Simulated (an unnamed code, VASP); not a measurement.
YAs in VASP and in the unnamed code

The input INCAR:

```
PREC = Accurate
ENCUT = 400
EDIFF = 1E-6
ISMEAR = 0
SIGMA = 0.01
LREAL = F
LASPH = T
NELM = 120
ALGO = Normal
ISIF = 2
LWAVE = F
LCHARG = T
LDIPOL = T
IDIPOL = 3
DIPOL = 0.5 0.5 0.333
GGA = PE
LELF = T
LVHAR = T
LVACPOTAV = T
NBANDS = 15
GGA_COMPAT = F
NELMDL = -8
```

File KPOINTS:

```
Automatic mesh
0
Gamma
  6 6 1
```

Contents of POSCAR:

```
YAs
1.0
    4.6854839176      0.0000000000      0.0000000000
   -2.3427419588      4.0577481017      0.0000000000
    0.0000000000      0.0000000000     24.6000000000
Y As
1 1
Direct
    0.3333333333      0.6666666667      0.3333139818
    0.6666666667      0.3333333333      0.3333526848
```

Input for the unnamed code:

```yaml
crystal:
  lattice:
    - [4.6854839176, 0.0, 0.0]
    - [-2.3427419588, 4.0577481017, 0.0]
    - [0.0, 0.0, 24.6]
  atoms:
    - { symbol: "Y", position: [0.3333333333, 0.6666666667, 0.3333139818] }
    - { symbol: As, position: [0.6666666667, 0.3333333333, 0.3333526848] }
  periodic: [true, true, false]
kpoints:
  mp_grid: { grid: [6, 6, 1] }
  band_path:
    path:
      - [0.0, 0.0, 0.0]
      - [0.5, 0.0, 0.0]
      - [0.3333333333, 0.3333333333, 0.0]
      - [0.0, 0.5, 0.0]
    npoints: 1
hamiltonian:
  xc: pbe
scf:
  occupations: { method: fixed }
  n_extra_bands: 4
output:
  forces: true
  stress: true
  eigenvalues: true
```

Alike in both runs: task single point; functional PBE; k mesh 6 × 6 × 1; no spin polarisation.

|  | VASP | unnamed code |
| --- | --- | --- |
| version | VASP 6.6.1 | unnamed code |
| potentials or method | VASP PAW PBE potentials, release 64 (Y_sv, As) | plane waves, PAW |
| plane-wave cutoff (eV) | 400 | 420 |
| occupations | gaussian, width 0.01 eV | fixed |
| valence electrons in the cell | 16 | 26 |

|  | VASP | unnamed code | unnamed code less VASP |
| --- | --- | --- | --- |
| gap on the k mesh at the Fermi level (eV) | 1.66 | 1.66 | +0.007 |

VASP's potentials hold 16 valence electrons a cell and the unnamed code's 26, so a difference there can come from the potentials and not from the codes.

Run times:

- unnamed code: 5 s of wall time on 2 threads of an Arm Neoverse V1, started by `dft run input.yaml --threads 2 --pin off --max-ram 2764MiB --backend cpu --events-out ev --progress --plain --runs-dir out`.

Each time is that of a single run on a host shared with other jobs, which can slow it. A time includes anything else that the run computed. The unnamed code was a development build.
